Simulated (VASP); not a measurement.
# Zr2Br (Fm-3m) in VASP: single point with PBE

Aim: the single point of Zr2Br with PBE.

Program: VASP 6.6.1. These are calculated values, not measurements. Logs are shortened: lines on timing, memory, paths and dates and some standing lists are left out, and cuts for length are marked.

**1. The cell of the first run**

The structure is cubic, space group Fm-3m (No. 225). Conventional cell: a = 6.496 Å, b = 6.496 Å, c = 6.496 Å, α = 90.00°, β = 90.00°, γ = 90.00°. Within 3.7 Å of Zr (site symmetry -43m) lie 4 Br at 2.81 Å and 6 Zr at 3.25 Å. Br (site symmetry m-3m) has 8 Zr at 2.81 Å within 3.7 Å.

The cell was generated, and may not be a known phase.

**2. Single point, PBE, collinear spin**

File INCAR:

```
SYSTEM = Zr2Br
PREC = Accurate
ENCUT = 500
EDIFF = 1E-6
ISMEAR = 0
SIGMA = 0.1
LREAL = .False.
LASPH = .True.
NELM = 200
ALGO = Normal
ISIF = 2
LWAVE = .False.
LCHARG = .False.
ISPIN = 2
MAGMOM = 1 1 0
LORBIT = 11
LMAXMIX = 4
GGA = PE
NBANDS = 26
GGA_COMPAT = .False.
```

File KPOINTS:

```
regular mesh
0
Gamma
  4 4 4
  0 0 0
```

File POSCAR:

```
Zr2Br
1.0
    0.0000000000      3.2478141004      3.2478141004
    3.2478141004      0.0000000000      3.2478141004
    3.2478141004      3.2478141004      0.0000000000
Zr Br
2 1
Direct
    0.2500000000      0.2500000000      0.2500000000
    0.7500000000      0.7500000000      0.7500000000
    0.5000000000      0.5000000000      0.5000000000
```

Potentials or basis: VASP PAW PBE potentials, release 64 (Zr_sv, Br).

Run with:

```console
$ cat potpaw_PBE.64/Zr_sv/POTCAR potpaw_PBE.64/Br/POTCAR > POTCAR
$ mpirun -np 1 vasp_std > vasp.out
```

OUTCAR:

```text
SYSTEM = Zr2Br
   PREC = Accurate
   ENCUT = 500
   EDIFF = 1E-6
   ISMEAR = 0
   LREAL = .False.
   LASPH = .True.
   NELM = 200
   ISIF = 2
   ISPIN = 2
   LORBIT = 11
   GGA = PE

 ion  position               nearest neighbor table
   1  0.250  0.250  0.250-   3 2.81   3 2.81   3 2.81   3 2.81   2 3.25   2 3.25   2 3.25   2 3.25
                             2 3.25   2 3.25
   2  0.750  0.750  0.750-   3 2.81   3 2.81   3 2.81   3 2.81   1 3.25   1 3.25   1 3.25   1 3.25
                             1 3.25   1 3.25
   3  0.500  0.500  0.500-   1 2.81   1 2.81   1 2.81   1 2.81   2 2.81   2 2.81   2 2.81   2 2.81

  LATTYP: Found a face centered cubic cell.
 ALAT       =     6.4956282008

  Lattice vectors:

 A1 = (   0.0000000000,   3.2478141004,   3.2478141004)
 A2 = (   3.2478141004,   0.0000000000,   3.2478141004)
 A3 = (   3.2478141004,   3.2478141004,   0.0000000000)

Analysis of symmetry for initial positions (statically):
=====================================================================
 Subroutine PRICEL returns:
 Original cell was already a primitive cell.

 Routine SETGRP: Setting up the symmetry group for a
 face centered cubic supercell.

 Subroutine GETGRP returns: Found 48 space group operations
 (whereof 48 operations were pure point group operations)
 out of a pool of 48 trial point group operations.

The static configuration has the point symmetry O_h .

Analysis of symmetry for dynamics (positions and initial velocities):
=====================================================================
 Subroutine PRICEL returns:
 Original cell was already a primitive cell.

 Routine SETGRP: Setting up the symmetry group for a
 face centered cubic supercell.

 Subroutine GETGRP returns: Found 48 space group operations
 (whereof 48 operations were pure point group operations)
 out of a pool of 48 trial point group operations.

The dynamic configuration has the point symmetry O_h .

Analysis of structural, dynamic, and magnetic symmetry:
=====================================================================
 Subroutine PRICEL returns:
 Original cell was already a primitive cell.

 Routine SETGRP: Setting up the symmetry group for a
 face centered cubic supercell.

 Subroutine GETGRP returns: Found 48 space group operations
 (whereof 48 operations were pure point group operations)
 out of a pool of 48 trial point group operations.

The overall configuration has the point symmetry O_h .

 Subroutine INISYM returns: Found 48 space group operations
 (whereof 48 operations are pure point group operations),
 and found     1 'primitive' translations

----------------------------------------------------------------------------------------

                                     Primitive cell

  volume of cell :      68.5178

  direct lattice vectors                    reciprocal lattice vectors
     0.000000000  3.247814100  3.247814100    -0.153949698  0.153949698  0.153949698
     3.247814100  0.000000000  3.247814100     0.153949698 -0.153949698  0.153949698
     3.247814100  3.247814100  0.000000000     0.153949698  0.153949698 -0.153949698

  length of vectors
     4.593102749  4.593102749  4.593102749     0.266648699  0.266648699  0.266648699

  position of ions in fractional coordinates (direct lattice)
     0.250000000  0.250000000  0.250000000
     0.750000000  0.750000000  0.750000000
     0.500000000  0.500000000  0.500000000

  ion indices of the primitive-cell ions
   primitive index   ion index
                 1           1
                 2           2
                 3           3

----------------------------------------------------------------------------------------

 KPOINTS: regular mesh

Automatic generation of k-mesh.
 Grid dimensions read from file:
 generate k-points for:    4    4    4

 Generating k-lattice:

  Cartesian coordinates                     Fractional coordinates (reciprocal lattice)
    -0.038487425  0.038487425  0.038487425     0.250000000  0.000000000  0.000000000
     0.038487425 -0.038487425  0.038487425     0.000000000  0.250000000  0.000000000
     0.038487425  0.038487425 -0.038487425     0.000000000  0.000000000  0.250000000

  Length of vectors
     0.066662175  0.066662175  0.066662175

  Shift w.r.t. Gamma in fractional coordinates (k-lattice)
     0.000000000  0.000000000  0.000000000

 Subroutine IBZKPT returns following result:
 ===========================================

 Found      8 irreducible k-points:

 Following reciprocal coordinates:
            Coordinates               Weight
  0.000000  0.000000  0.000000      1.000000
  0.250000  0.000000  0.000000      8.000000
  0.500000  0.000000  0.000000      4.000000
  0.250000  0.250000  0.000000      6.000000
  0.500000  0.250000  0.000000     24.000000
 -0.250000  0.250000  0.000000     12.000000
  0.500000  0.500000  0.000000      3.000000
 -0.250000  0.500000  0.250000      6.000000
   k-points           NKPTS =      8   k-points in BZ     NKDIM =      8   number of bands    NBANDS=     26
   number of dos      NEDOS =    301   number of ions     NIONS =      3
   total plane-waves  NPLWV =  46656
   dimension x,y,z NGX =    36 NGY =   36 NGZ =   36
   dimension x,y,z NGXF=    72 NGYF=   72 NGZF=   72
   ions per type =               2   1
   NGX,Y,Z   is equivalent  to a cutoff of  13.03, 13.03, 13.03 a.u.
   NGXF,Y,Z  is equivalent  to a cutoff of  26.06, 26.06, 26.06 a.u.
 SYSTEM =  Zr2Br
   PREC   = accura    normal or accurate (medium, high low for compatibility)
   ISTART =      0    job   : 0-new  1-cont  2-samecut
   ICHARG =      2    charge: 1-file 2-atom 10-const
   ISPIN  =      2    spin polarized calculation?
   LNONCOLLINEAR =      F non collinear calculations
   LSORBIT =      F    spin-orbit coupling
   LASPH  =      T    aspherical Exc in radial PAW
   ENCUT  =  500.0 eV  36.75 Ry    6.06 a.u.   8.37  8.37  8.37*2*pi/ulx,y,z
   NELM   =    200;   NELMIN=  2; NELMDL= -5     # of ELM steps
   EDIFF  = 0.1E-05   stopping-criterion for ELM
   LREAL  =      F    real-space projection
   EDIFFG = 0.1E-04   stopping-criterion for IOM
   NSW    =      0    number of steps for IOM
   IBRION =     -1    ionic relax: 0-MD 1-quasi-New 2-CG
   NFREE  =      0    steps in history (QN), initial steepest desc. (CG)
   ISIF   =      2    stress and relaxation
   ISYM   =      2    0-nonsym 1-usesym 2-fastsym
   POTIM  = 0.5000    time-step for ionic-motion
   TEBEG  =    0.0;   TEEND  =   0.0 temperature during run
   PSTRESS=    0.0 pullay stress
   NELECT =      31.0000    total number of electrons
   NUPDOWN=      -1.0000    fix difference up-down
   EMIN   =  10.00;   EMAX   =-10.00  energy-range for DOS
   EFERMI =   0.00;   METHOD = LEGACY
   ISMEAR =     0;   SIGMA  =   0.10  broadening in eV -4-tet -1-fermi 0-gaus
   EFERMI_NEDOS =   21; number of points for ismear=-14 and -15
   IALGO  =     38    algorithm
   IMIX   =      4    mixing-type and parameters
     AMIX     =   0.40;   BMIX     =  1.00
     AMIX_MAG =   1.60;   BMIX_MAG =  1.00
  volume/ion in A,a.u.               =      22.84       154.13
  Fermi-wavevector in a.u.,A,eV,Ry     =   1.256785  2.374979 21.490510  1.579508
  Thomas-Fermi vector in A             =   2.390476
   LORBIT       =     11    0 simple, 1 ext, 2 COOP (PROOUT), +10 PAW based schemes
   GGA     = PE    functional components
   LHFCALC =     F    Hartree Fock is set to
   AEXX    =    0.0000 exact exchange contribution
   IVDW    =     0    specifies the selected vdW correction
   LEPSILON=     F    determine dielectric tensor
   LRPA    =     F    only Hartree local field effects (RPA)
 spin polarized calculation
 Gauss-broadening in eV      SIGMA  =   0.10
  energy-cutoff  :      500.00
  volume of cell :       68.52
 maximum number of plane-waves:      1807
 NGX is ok and might be reduce to    36

 number of electron      31.0000000 magnetization      -0.0002353

 number of electron      31.0000000 magnetization       0.0004713

 Free energy of the ion-electron system (eV)
  ---------------------------------------------------
  ext. energy  EPLUGINS =         0.00000000
  ---------------------------------------------------
  free energy    TOTEN  =       -17.75223272 eV

  energy without entropy =      -17.73914942  energy(sigma->0) =      -17.74569107

 E-fermi :   8.8082     XC(G=0): -10.7050

 val. band max:        8.8035668847   @ k =   0.2500   0.2500   0.0000
 cond. band min:       8.8927945277   @ k =  -0.2500   0.2500   0.0000
 fundamental gap:      0.0892276430
 Fermi energy:         8.8082217170

 spin component 1

 k-point     1 :       0.0000    0.0000    0.0000
  band No.  band energies     occupation
      1     -40.7025      1.00000
      2     -40.5788      1.00000
      3     -18.8962      1.00000
      4     -18.8962      1.00000
      5     -18.8962      1.00000
      6     -18.5464      1.00000
[... 18 lines left out ...]
     25      13.4742      0.00000
     26      13.4742      0.00000
[... 179 lines left out ...]
      3     -19.0625      1.00000
      4     -19.0017      1.00000
      5     -18.7387      1.00000
      6     -18.7387      1.00000
[... 18 lines left out ...]
     25      15.2706      0.00000
     26      15.2706      0.00000
 Fermi energy:         8.8082217170

 spin component 2

 k-point     1 :       0.0000    0.0000    0.0000
  band No.  band energies     occupation
      1     -40.7025      1.00000
      2     -40.5788      1.00000
      3     -18.8961      1.00000
      4     -18.8961      1.00000
      5     -18.8961      1.00000
      6     -18.5463      1.00000
[... 18 lines left out ...]
     25      13.4743      0.00000
     26      13.4743      0.00000
[... 180 lines left out ...]
      4     -19.0016      1.00000
      5     -18.7386      1.00000
      6     -18.7386      1.00000
[... 18 lines left out ...]
     25      15.2706      0.00000
     26      15.2706      0.00000

------------------------ aborting loop because EDIFF is reached ----------------------------------------

  FORCE on cell =-STRESS in cart. coord.  units (eV):
  Direction    XX          YY          ZZ          XY          YZ          ZX
  --------------------------------------------------------------------------------------
  -------------------------------------------------------------------------------------
  Total        0.6264278      0.6264278      0.6264278      0.0000000      0.0000000      0.0000000
  in kB       14.6479937     14.6479937     14.6479937      0.0000000      0.0000000      0.0000000
  external PRESSURE =      14.6479937 kB  Pullay stress =       0.0000000 kB

 VOLUME and BASIS-vectors are now :
 -----------------------------------------------------------------------------
  energy-cutoff  :      500.00
  volume of cell :       68.52
      direct lattice vectors                 reciprocal lattice vectors
     0.000000000  3.247814100  3.247814100    -0.153949698  0.153949698  0.153949698
     3.247814100  0.000000000  3.247814100     0.153949698 -0.153949698  0.153949698
     3.247814100  3.247814100  0.000000000     0.153949698  0.153949698 -0.153949698

 POSITION                                       TOTAL-FORCE (eV/Angst)
 -----------------------------------------------------------------------------------
      1.62391      1.62391      1.62391         0.000000      0.000000      0.000000
      4.87172      4.87172      4.87172        -0.000000     -0.000000     -0.000000
      3.24781      3.24781      3.24781         0.000000      0.000000      0.000000
 -----------------------------------------------------------------------------------
    total drift:                                0.000000      0.000000      0.000000

  FREE ENERGIE OF THE ION-ELECTRON SYSTEM (eV)
  ---------------------------------------------------
  free  energy   TOTEN  =       -17.7522327192 eV

  energy  without entropy=      -17.7391494182  energy(sigma->0) =      -17.74569107

 total charge

# of ion       s       p       d       tot
------------------------------------------
    1        2.181   5.934   1.750   9.865
    2        2.181   5.934   1.750   9.865
    3        1.618   3.169   0.158   4.945
--------------------------------------------------
tot          5.980  15.037   3.658  24.676

 magnetization (x)

# of ion       s       p       d       tot
------------------------------------------
    1       -0.000   0.000   0.000   0.000
    2       -0.000   0.000   0.000   0.000
    3       -0.000  -0.000   0.000  -0.000
--------------------------------------------------
tot         -0.000  -0.000   0.000   0.000
```

Run time: 40 s. Hardware: 1 thread of Intel Xeon 8481C, shared host; peak memory 0.24 GiB.

Results:

- Free energy: -17.7522 eV
- Pressure: 1.5 GPa
- Net moment: 0.00 μB per cell
- Valence electrons inside the program's atomic spheres: Zr 9.87; Br 4.95

Caveat: the k points lie up to 0.42 Å⁻¹ apart.
